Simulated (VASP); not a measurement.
# BeTe6 (Im-3m) in VASP: single point with PBE

Aim: the single point of BeTe6 with PBE.

Program: VASP 6.6.1. These are calculated values, not measurements. Logs are shortened: lines on timing, memory, paths and dates and some standing lists are left out, and cuts for length are marked.

## 1. The cell of the first run

Symmetry: Im-3m, No. 229, cubic system. Conventional cell: a = 7.857 Å, b = 7.857 Å, c = 7.857 Å, α = 90.00°, β = 90.00°, γ = 90.00°. Within 3.3 Å of Be (site symmetry m-3m) lie 6 Te at 2.49 Å. Within 3.3 Å of Te (site symmetry 4mm) lie 1 Be at 2.49 Å and 1 Te at 2.87 Å.

The cell was generated, and may not be a known phase.

## 2. Single point, PBE

Input file INCAR:

```
SYSTEM = BeTe6
  PREC = Accurate
  ENCUT = 600
  EDIFF = 1E-6
  ISMEAR = 0
  SIGMA = 0.2
  LREAL = .False.
  LASPH = .True.
  NELM = 120
  ALGO = Normal
  ISIF = 2
  LWAVE = .False.
  LCHARG = .True.
  GGA = PE
  LELF = .True.
  LVHAR = .True.
  NBANDS = 28
  GGA_COMPAT = .False.
```

Input file KPOINTS:

```
Automatic mesh
0
Gamma
  3 3 3
  0 0 0
```

Input file POSCAR:

```
BeTe6
1.0
   -3.9286212310      3.9286212310      3.9286212310
    3.9286212310     -3.9286212310      3.9286212310
    3.9286212310      3.9286212310     -3.9286212310
Be Te
1 6
Direct
    0.0000000000      0.0000000000      0.0000000000
    0.0000000000      0.3172964159      0.3172964159
    0.0000000000      0.6827035841      0.6827035841
    0.3172964159      0.0000000000      0.3172964159
    0.6827035841      0.0000000000      0.6827035841
    0.3172964159      0.3172964159      0.0000000000
    0.6827035841      0.6827035841      0.0000000000
```

Potentials or basis: VASP PAW PBE potentials, release 64 (Be, Te).

The run is started by

```sh
cat potpaw_PBE.64/Be/POTCAR potpaw_PBE.64/Te/POTCAR > POTCAR
mpirun -np 1 vasp_std > vasp.out
```

OUTCAR:

```text
SYSTEM = BeTe6
   PREC = Accurate
   ENCUT = 600
   EDIFF = 1E-6
   ISMEAR = 0
   LREAL = .False.
   LASPH = .True.
   NELM = 120
   ISIF = 2
   GGA = PE

 ion  position               nearest neighbor table
   1  0.000  0.000  0.000-   2 2.49   3 2.49   4 2.49   5 2.49   6 2.49   7 2.49
   2  0.000  0.317  0.317-   1 2.49   3 2.87   4 3.53   6 3.53   5 3.53   7 3.53
   3  0.000  0.683  0.683-   1 2.49   2 2.87   6 3.53   4 3.53   5 3.53   7 3.53
   4  0.317  0.000  0.317-   1 2.49   5 2.87   2 3.53   6 3.53   3 3.53   7 3.53
   5  0.683  0.000  0.683-   1 2.49   4 2.87   6 3.53   3 3.53   2 3.53   7 3.53
   6  0.317  0.317  0.000-   1 2.49   7 2.87   4 3.53   2 3.53   3 3.53   5 3.53
   7  0.683  0.683  0.000-   1 2.49   6 2.87   4 3.53   3 3.53   5 3.53   2 3.53

  LATTYP: Found a body centered cubic cell.
 ALAT       =     7.8572424620

  Lattice vectors:

 A1 = (  -3.9286212310,   3.9286212310,   3.9286212310)
 A2 = (   3.9286212310,  -3.9286212310,   3.9286212310)
 A3 = (   3.9286212310,   3.9286212310,  -3.9286212310)

Analysis of symmetry for initial positions (statically):
=====================================================================
 Subroutine PRICEL returns:
 Original cell was already a primitive cell.

 Routine SETGRP: Setting up the symmetry group for a
 body centered cubic supercell.

 Subroutine GETGRP returns: Found 48 space group operations
 (whereof 48 operations were pure point group operations)
 out of a pool of 48 trial point group operations.

The static configuration has the point symmetry O_h .

Analysis of symmetry for dynamics (positions and initial velocities):
=====================================================================
 Subroutine PRICEL returns:
 Original cell was already a primitive cell.

 Routine SETGRP: Setting up the symmetry group for a
 body centered cubic supercell.

 Subroutine GETGRP returns: Found 48 space group operations
 (whereof 48 operations were pure point group operations)
 out of a pool of 48 trial point group operations.

The dynamic configuration has the point symmetry O_h .

 Subroutine INISYM returns: Found 48 space group operations
 (whereof 48 operations are pure point group operations),
 and found     1 'primitive' translations

[... 85 lines left out ...]
   EDIFFG = 0.1E-04   stopping-criterion for IOM
   NSW    =      0    number of steps for IOM
   IBRION =     -1    ionic relax: 0-MD 1-quasi-New 2-CG
   NFREE  =      0    steps in history (QN), initial steepest desc. (CG)
   ISIF   =      2    stress and relaxation
   ISYM   =      2    0-nonsym 1-usesym 2-fastsym
   POTIM  = 0.5000    time-step for ionic-motion
   TEBEG  =    0.0;   TEEND  =   0.0 temperature during run
   PSTRESS=    0.0 pullay stress
   NELECT =      38.0000    total number of electrons
   NUPDOWN=      -1.0000    fix difference up-down
   EMIN   =  10.00;   EMAX   =-10.00  energy-range for DOS
   EFERMI =   0.00;   METHOD = LEGACY
   ISMEAR =     0;   SIGMA  =   0.20  broadening in eV -4-tet -1-fermi 0-gaus
   EFERMI_NEDOS =   21; number of points for ismear=-14 and -15
   IALGO  =     38    algorithm
   IMIX   =      4    mixing-type and parameters
     AMIX     =   0.40;   BMIX     =  1.00
     AMIX_MAG =   1.60;   BMIX_MAG =  1.00
  volume/ion in A,a.u.               =      34.65       233.82
  Fermi-wavevector in a.u.,A,eV,Ry     =   0.882557  1.667790 10.597660  0.778906
  Thomas-Fermi vector in A             =   2.003204
   LORBIT       =      0    0 simple, 1 ext, 2 COOP (PROOUT), +10 PAW based schemes
   GGA     = PE    functional components
   LHFCALC =     F    Hartree Fock is set to
   AEXX    =    0.0000 exact exchange contribution
   IVDW    =     0    specifies the selected vdW correction
   LEPSILON=     F    determine dielectric tensor
   LRPA    =     F    only Hartree local field effects (RPA)
 non-spin polarized calculation
 Gauss-broadening in eV      SIGMA  =   0.20
  energy-cutoff  :      600.00
  volume of cell :      242.54
 maximum number of plane-waves:      8151
 NGX is ok and might be reduce to    54
   NGX = 27   NGY = 27   NGZ = 27

 number of electron      37.9999999 magnetization

 Free energy of the ion-electron system (eV)
  ---------------------------------------------------
  ext. energy  EPLUGINS =         0.00000000
  ---------------------------------------------------
  free energy    TOTEN  =       -19.00955147 eV

  energy without entropy =      -18.87335737  energy(sigma->0) =      -18.94145442

 E-fermi :   4.1207     XC(G=0):  -8.5337

 val. band max:        4.0333889814   @ k =  -0.3333   0.3333   0.3333
 cond. band min:       4.1244384815   @ k =   0.3333   0.3333   0.0000
 fundamental gap:      0.0910495002
 Fermi energy:         4.1206573363

 k-point     1 :       0.0000    0.0000    0.0000
  band No.  band energies     occupation
      1      -8.4908      2.00000
      2      -6.7807      2.00000
      3      -6.7807      2.00000
      4      -5.9822      2.00000
      5      -5.9822      2.00000
      6      -5.9822      2.00000
[... 113 lines left out ...]
     27       9.3480      0.00000
     28      10.3986      0.00000

------------------------ aborting loop because EDIFF is reached ----------------------------------------

  FORCE on cell =-STRESS in cart. coord.  units (eV):
  Direction    XX          YY          ZZ          XY          YZ          ZX
  --------------------------------------------------------------------------------------
  -------------------------------------------------------------------------------------
  Total       -0.0063513     -0.0063513     -0.0063513      0.0000000      0.0000000     -0.0000000
  in kB       -0.0419558     -0.0419558     -0.0419558      0.0000000      0.0000000     -0.0000000
  external PRESSURE =      -0.0419558 kB  Pullay stress =       0.0000000 kB

 VOLUME and BASIS-vectors are now :
 -----------------------------------------------------------------------------
  energy-cutoff  :      600.00
  volume of cell :      242.54
      direct lattice vectors                 reciprocal lattice vectors
    -3.928621231  3.928621231  3.928621231     0.000000000  0.127271114  0.127271114
     3.928621231 -3.928621231  3.928621231     0.127271114  0.000000000  0.127271114
     3.928621231  3.928621231 -3.928621231     0.127271114  0.127271114  0.000000000

 POSITION                                       TOTAL-FORCE (eV/Angst)
 -----------------------------------------------------------------------------------
      0.00000      0.00000      0.00000        -0.000000     -0.000000     -0.000000
      2.49307      0.00000      0.00000         0.026589     -0.000000     -0.000000
      5.36417      0.00000      0.00000        -0.026589     -0.000000     -0.000000
      0.00000      2.49307      0.00000        -0.000000      0.026589     -0.000000
      0.00000      5.36417      0.00000        -0.000000     -0.026589     -0.000000
      0.00000      0.00000      2.49307        -0.000000      0.000000      0.026589
      0.00000      0.00000      5.36417        -0.000000      0.000000     -0.026589
 -----------------------------------------------------------------------------------
    total drift:                               -0.000000     -0.000000      0.000000

  FREE ENERGIE OF THE ION-ELECTRON SYSTEM (eV)
  ---------------------------------------------------
  free  energy   TOTEN  =       -19.0095514736 eV

  energy  without entropy=      -18.8733573743  energy(sigma->0) =      -18.94145442
```

stdout:

```text
POSCAR found type information on POSCAR BeTe
 POSCAR found :  2 types and       7 ions
 scaLAPACK will be used
 LDA part: xc-table for (Slater+PW92), standard interpolation
 POSCAR, INCAR and KPOINTS ok, starting setup
 FFT: planning ... GRIDC
 FFT: planning ... GRID_SOFT
 FFT: planning ... GRID
 WAVECAR not read
 entering main loop
```

It took 64 s on 1 thread of Intel Xeon 8481C, shared host; peak memory 0.39 GiB.

Results:

- Free energy: -19.0096 eV
- Pressure: 0.0 GPa
- Largest force: 0.027 eV/Å
- Band gap on the k mesh: zero (bands 19 and 20 overlap by 0.88 eV)

Forces on the atoms (eV/Å):
```
Be   0.000  0.000  0.000
Te   0.027  0.000  0.000
Te  -0.027  0.000  0.000
Te   0.000  0.027  0.000
Te   0.000 -0.027  0.000
Te   0.000  0.000  0.027
Te   0.000  0.000 -0.027
```

Caveat: the k points lie up to 0.38 Å⁻¹ apart, too coarse for converged energies and pressures of a metal; spin-orbit coupling is left out, which moves the levels of the heavy elements.

The gap in the log of VASP goes by the Fermi energy; the results here count the filled bands.